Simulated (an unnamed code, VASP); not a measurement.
## Re2Br: VASP beside the unnamed code

```xyz
3
Lattice="0.0000 2.9460 2.9460 2.9460 0.0000 2.9460 2.9460 2.9460 0.0000" Properties=species:S:1:pos:R:3 pbc="T T T"
Re    1.4730    1.4730    1.4730
Re    4.4189    4.4189    4.4189
Br    0.0000    0.0000    0.0000
```

Alike in both runs: functional PBE; k mesh 14 × 14 × 14; occupations gaussian, width 0.1 eV; no spin polarisation.

The unnamed code relaxed the structure, and its values are those at the end. VASP's run is a single point on that final structure, the one shown.

```csv
,VASP,unnamed code
version,VASP 6.6.1,unnamed code
potentials or method,"VASP PAW PBE potentials, release 64 (Re, Br)","scalar-relativistic, plane waves, PAW"
plane-wave cutoff (eV),520,420
valence electrons in the cell,21,37
```

VASP gave:

```
gap on the k mesh at the Fermi level (eV) : none
pressure (GPa)                            : 0.7
```

What did the unnamed code give for the same quantities?

gap on the k mesh at the Fermi level (eV): none; pressure (GPa): 0.0.

A gap of «none» marks a metal or a gap that the smearing closes. The functional is the same, so the differences come from potentials, cutoffs and numerics. VASP's potentials hold 21 valence electrons a cell and the unnamed code's 37, so a difference there can come from the potentials and not from the codes.

Spin-orbit coupling is off throughout.

Cost of the runs:

- unnamed code: 35 s of wall time on 1 thread of an AMD EPYC 7R43 (Zen 3), started by `dft run input.yaml --threads 1 --pin off --max-ram 2560MiB --backend cpu --events-out ev --progress --plain --runs-dir out`.

Each run was timed once on a shared host, so it is rough. The unnamed code's time covers its whole relaxation, of 4 steps. The unnamed code was a development build.
